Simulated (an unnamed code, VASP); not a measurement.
**KLu2Al3: VASP beside the unnamed code**

INCAR

```
PREC     = Accurate       # precision mode
ENCUT    = 600            # plane-wave cutoff, eV
EDIFF    = 1E-7           # SCF threshold, eV
ISMEAR   = 0              # smearing method
SIGMA    = 0.1            # smearing width, eV
LREAL    = False          # projectors in reciprocal space
LASPH    = True           # aspherical terms in the spheres
NELM     = 120            # most SCF steps
ALGO     = Normal         # electronic algorithm
ISIF     = 3              # what is computed and relaxed
LWAVE    = False          # write WAVECAR
LCHARG   = False          # write CHGCAR
GGA      = PE             # functional
IBRION   = 2              # ionic algorithm
NSW      = 100            # ionic steps
EDIFFG   = -0.01          # ionic threshold
GGA_COMPAT= False        
NELMIN   = 4
```

The input KPOINTS:

```
regular mesh
0
Gamma
  6 6 8
```

Contents of POSCAR:

```
KLu2Al3
1.0
    6.1468229182      0.0000000000      0.0000000000
   -3.0734114591      5.3233047997      0.0000000000
    0.0000000000      0.0000000000      4.9530440570
K Lu Al
1 2 3
Direct
    0.0000000000      0.0000000000      0.0000000000
    0.3333333333      0.6666666667      0.0000000000
    0.6666666667      0.3333333333      0.0000000000
    0.5000000000      0.0000000000      0.5000000000
    0.5000000000      0.5000000000      0.5000000000
    0.0000000000      0.5000000000      0.5000000000
```

Input for the unnamed code:

```yaml
crystal:
  lattice:
    - [6.1468229182, 0.0, 0.0]
    - [-3.0734114591, 5.3233047997, 0.0]
    - [0.0, 0.0, 4.953044057]
  atoms:
    - { symbol: K, position: [0.0, 0.0, 0.0] }
    - { symbol: Lu, position: [0.3333333333, 0.6666666667, 0.0] }
    - { symbol: Lu, position: [0.6666666667, 0.3333333333, 0.0] }
    - { symbol: Al, position: [0.5, 0.0, 0.5] }
    - { symbol: Al, position: [0.5, 0.5, 0.5] }
    - { symbol: Al, position: [0.0, 0.5, 0.5] }
basis:
  ecutwfc: 420
kpoints:
  mp_grid: { grid: [6, 6, 8] }
hamiltonian:
  xc: pbe
scf:
  occupations: { method: gaussian, width: 0.1 }
output:
  forces: true
  stress: true
  eigenvalues: true
relax:
  adjacent_minimum: "off"
  f_tol: 0.01
  max_steps: 80
  cell: { stress_tol: 0.05 }
```

Change from the starting cell: species swapped into the LaAl2Ag3 type (P6/mmm, No. 191).

Alike in both runs: task relaxation of cell and atoms; functional PBE; k mesh 6 × 6 × 8; occupations gaussian, width 0.1 eV; no spin polarisation.

|  | VASP | unnamed code |
| --- | --- | --- |
| version | VASP 6.6.1 | unnamed code |
| potentials or method | VASP PAW PBE potentials, release 64 (K_sv, Lu, Al) | scalar-relativistic, plane waves, PAW |
| plane-wave cutoff (eV) | 600 | 420 |
| valence electrons in the cell | 68 | 68 |

The unnamed code gave:

- gap on the k mesh at the Fermi level, each at its own relaxed structure (eV): none
- relaxed volume (Å³/atom): 27.57
- relaxed length of the cell vector where the two differ most in proportion (Å): 6.242

Question: Estimate VASP's values.

Answer: gap on the k mesh at the Fermi level, each at its own relaxed structure (eV): none; relaxed volume (Å³/atom): 27.63; relaxed length of the cell vector where the two differ most in proportion (Å): 6.248.

A gap of «none» marks a metal or a gap that the smearing closes.

Spin-orbit coupling is off throughout.

Run times:

- unnamed code: 136 s of wall time on 1 thread of an Arm Neoverse N1, started by `dft run input.yaml --threads 1 --pin off --max-ram 2560MiB --backend cpu --events-out ev --progress --plain --runs-dir out`.

Each time is that of a single run on a host shared with other jobs, which can slow it. The unnamed code's time covers its whole relaxation, of 4 steps. The unnamed code was a development build.
